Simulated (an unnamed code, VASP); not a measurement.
Two plane-wave programs on NiH2Cl

The input INCAR:

```
  PREC = Accurate
  ENCUT = 600
  EDIFF = 1E-6
  ISMEAR = 0
  SIGMA = 0.1
  LREAL = F
  LASPH = T
  NELM = 150
  ALGO = Normal
  ISIF = 3
  LWAVE = F
  LCHARG = F
  ISPIN = 2
  MAGMOM = 2 0 0 0
  LORBIT = 11
  LMAXMIX = 4
  GGA = PE
  IBRION = 2
  NSW = 90
  EDIFFG = -0.04
```

Contents of KPOINTS:

```
Automatic mesh
0
Gamma
  4 4 4
```

POSCAR

```
NiH2Cl
1.0
    4.1076366933      0.0000000000      0.0000000000
    0.0000000000      2.6297947967      2.6761706361
    0.0000000000     -2.6297947967      2.6761706361
Ni H Cl
1 2 1
Direct
    0.5000000000      0.6721523916      0.6721523916
    0.5000000000      0.4541178258      0.2936063006
    0.5000000000      0.2936063006      0.4541178258
    0.0000000000      0.8051235020      0.8051235020
```

Input for the unnamed code:

```yaml
crystal:
  lattice:
    - [4.1076366933, 0.0, 0.0]
    - [0.0, 2.6297947967, 2.6761706361]
    - [0.0, -2.6297947967, 2.6761706361]
  atoms:
    - { symbol: Ni, position: [0.5, 0.6721523916, 0.6721523916], spin: 2.0 }
    - { symbol: H, position: [0.5, 0.4541178258, 0.2936063006] }
    - { symbol: H, position: [0.5, 0.2936063006, 0.4541178258] }
    - { symbol: Cl, position: [0.0, 0.805123502, 0.805123502] }
basis:
  ecutwfc: 420
kpoints:
  mp_grid: { grid: [4, 4, 4] }
hamiltonian:
  xc: pbe
scf:
  occupations: { method: gaussian, width: 0.1 }
  lower_state_search: "off"
output:
  forces: true
  stress: true
  eigenvalues: true
  populations: true
magnetization:
  spin_polarized: true
relax:
  adjacent_minimum: "off"
  f_tol: 0.04
  max_steps: 70
  cell: { stress_tol: 0.4 }
```

Change from the starting cell: species swapped into the PrNiC2 type (Amm2, No. 38).

Alike in both runs: task relaxation of cell and atoms; functional PBE; k mesh 4 × 4 × 4; occupations gaussian, width 0.1 eV; collinear spin.

```csv
,VASP,unnamed code
version,VASP 6.6.1,unnamed code
potentials or method,"VASP PAW PBE potentials, release 64 (Ni, H, Cl)","scalar-relativistic, plane waves, PAW"
plane-wave cutoff (eV),600,420
valence electrons in the cell,19,27
```

The unnamed code gave:

| Property | Result |
| --- | --- |
| gap on the k mesh at the Fermi level, each at its own relaxed structure (eV) | none |
| net moment per atom (μB) | 0.25 |
| size of the moment on the site where the two differ most (μB) | 0.76 |
| relaxed volume (Å³/atom) | 15.47 |
| relaxed length of the cell vector where the two differ most in proportion (Å) | 3.899 |

**Question.** Estimate VASP's values.

**Answer.** gap on the k mesh at the Fermi level, each at its own relaxed structure (eV): none; net moment per atom (μB): 0.25; size of the moment on the site where the two differ most (μB): 0.85; relaxed volume (Å³/atom): 15.80; relaxed length of the cell vector where the two differ most in proportion (Å): 3.943.

Site moments also hang on the region over which each program counts them. A gap of «none» marks a metal or a gap that the smearing closes. VASP's potentials hold 19 valence electrons a cell and the unnamed code's 27, so a difference there can come from the potentials and not from the codes.

The k mesh is coarse, so the values compare programs but aren't converged.

Run times:

|  | unnamed code | VASP |
| --- | --- | --- |
| wall time | 19 s | not given |
| run on | 1 thread | 1 core |
| processor | Intel Xeon at 2.3 GHz | Intel Xeon 8259CL |
| launch command | `dft run input.yaml --threads 1 --pin off --max-ram 2560MiB --backend cpu --events-out ev --progress --plain --runs-dir out` | `mpirun -np 1 vasp_std > vasp.out` |

Each run was timed once on a host shared with other jobs, which can slow it. The unnamed code's time covers its whole relaxation, of 5 steps. The unnamed code was a development build. These times show the scale of the cost.
